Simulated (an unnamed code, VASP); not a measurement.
**Two plane-wave programs on Ir**

```xyz
1
Lattice="0.0000 1.9351 1.9351 1.9351 0.0000 1.9351 1.9351 1.9351 0.0000" Properties=species:S:1:pos:R:3 pbc="T T T"
Ir    0.0000    0.0000    0.0000
```

Alike in both runs: functional PBE; k mesh 18 × 18 × 18; occupations gaussian, width 0.1 eV; no spin polarisation.

The unnamed code relaxed the structure, and its values are those at the end. VASP's run is a single point on that final structure, the one shown.

```csv
,VASP,unnamed code
version,VASP 6.6.1,unnamed code
potentials or method,"VASP PAW PBE potentials, release 64 (Ir)","scalar-relativistic, plane waves, PAW"
plane-wave cutoff (eV),500,600
valence electrons in the cell,9,17
```

The unnamed code gave:

| Quantity | Value |
| --- | --- |
| gap on the k mesh at the Fermi level (eV) | none |
| pressure (GPa) | 0.0 |

Problem. Which values does VASP return?

Solution. gap on the k mesh at the Fermi level (eV): none; pressure (GPa): 0.6.

A gap of «none» marks a metal or a gap that the smearing closes. The functional is the same, so the differences come from potentials, cutoffs and numerics. VASP's potentials hold 9 valence electrons a cell and the unnamed code's 17, so a difference there can come from the potentials and not from the codes.

Spin-orbit coupling is off throughout.

Run times:

- unnamed code: 3.3 s of wall time on 4 threads of an Intel Xeon Platinum 8488C (Sapphire Rapids), started by `dft run input.yaml --threads 4 --pin off --max-ram 10240MiB --backend cpu --events-out ev --progress --plain --runs-dir out`.

Each time is that of a single run on a host shared with other jobs, which can slow it. The unnamed code's time covers its whole relaxation, of 5 steps. The unnamed code was a development build.
